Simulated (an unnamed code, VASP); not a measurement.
**GaBSb2: VASP beside the unnamed code**

Contents of INCAR:

```
SYSTEM = GaBSb2
PREC     = Accurate       ! precision mode
ENCUT    = 500            ! plane-wave cutoff, eV
EDIFF    = 1E-6           ! SCF threshold, eV
ISMEAR   = 0              ! smearing method
SIGMA    = 0.05           ! smearing width, eV
LREAL    = .FALSE.        ! projectors in reciprocal space
LASPH    = .TRUE.         ! aspherical terms in the spheres
NELM     = 120            ! most SCF steps
ALGO     = Normal         ! electronic algorithm
ISIF     = 2              ! what is computed and relaxed
LWAVE    = .FALSE.        ! write WAVECAR
LCHARG   = .FALSE.        ! write CHGCAR
GGA      = PE             ! functional
NBANDS   = 21             ! bands
GGA_COMPAT= .FALSE.
```

The input KPOINTS:

```
regular mesh
0
G
  6 6 6
  0 0 0
```

Contents of POSCAR:

```
GaBSb2
1.0
    2.0105223719      1.1607756326      6.6608454664
   -2.0105223719      1.1607756326      6.6608454664
    0.0000000000     -2.3215512653      6.6608454664
B Ga Sb
1 1 2
Direct
    0.9990298534     -0.0009701466     -0.0009701466
    0.4989202954      0.4989202954      0.4989202954
    0.3673575981      0.3673575981      0.3673575981
    0.8846922531      0.8846922531      0.8846922531
```

Input for the unnamed code:

```yaml
crystal:
  lattice:
    - [2.0105223719, 1.1607756326, 6.6608454664]
    - [-2.0105223719, 1.1607756326, 6.6608454664]
    - [0.0, -2.3215512653, 6.6608454664]
  atoms:
    - { symbol: B, position: [0.9990298534, -0.0009701466, -0.0009701466] }
    - { symbol: Ga, position: [0.4989202954, 0.4989202954, 0.4989202954] }
    - { symbol: Sb, position: [0.3673575981, 0.3673575981, 0.3673575981] }
    - { symbol: Sb, position: [0.8846922531, 0.8846922531, 0.8846922531] }
kpoints:
  mp_grid: { grid: [6, 6, 6] }
hamiltonian:
  xc: pbe
scf:
  occupations: { method: gaussian, width: 0.05 }
  n_extra_bands: 5
output:
  forces: true
  stress: true
  eigenvalues: true
```

Alike in both runs: task single point; functional PBE; k mesh 6 × 6 × 6; occupations gaussian, width 0.05 eV; no spin polarisation.

|  | VASP | unnamed code |
| --- | --- | --- |
| version | VASP 6.6.1 | unnamed code |
| potentials or method | VASP PAW PBE potentials, release 64 (B, Ga_d, Sb) | plane waves |
| plane-wave cutoff (eV) | 500 | 420 |
| valence electrons in the cell | 26 | 46 |

VASP gave:

| Property | Result |
| --- | --- |
| pressure (GPa) | 1.9 |
| traceless stress, the component that is largest in VASP (GPa) | 0.10 |
| rms of the force components (eV/Å) | 0.090 |

Task: What did the unnamed code give for the same quantities?

Result: Pressure (GPa): 1.7; traceless stress, the component that is largest in VASP (GPa): 0.05; rms of the force components (eV/Å): 0.093.

Atom by atom the forces differ by 0.013 eV/Å (rms over components). VASP's potentials hold 26 valence electrons a cell and the unnamed code's 46, so a difference there can come from the potentials and not from the codes.

Spin-orbit coupling is off throughout.

Run times:

- unnamed code: 3.9 s of wall time on 4 threads of an Arm Neoverse N1, started by `dft run input.yaml --threads 4 --pin off --max-ram 3686MiB --backend cpu --events-out ev --progress --plain --runs-dir out`.

Each run was timed once on a host shared with other jobs, which can slow it. A time includes anything else that the run computed. The unnamed code was a development build.
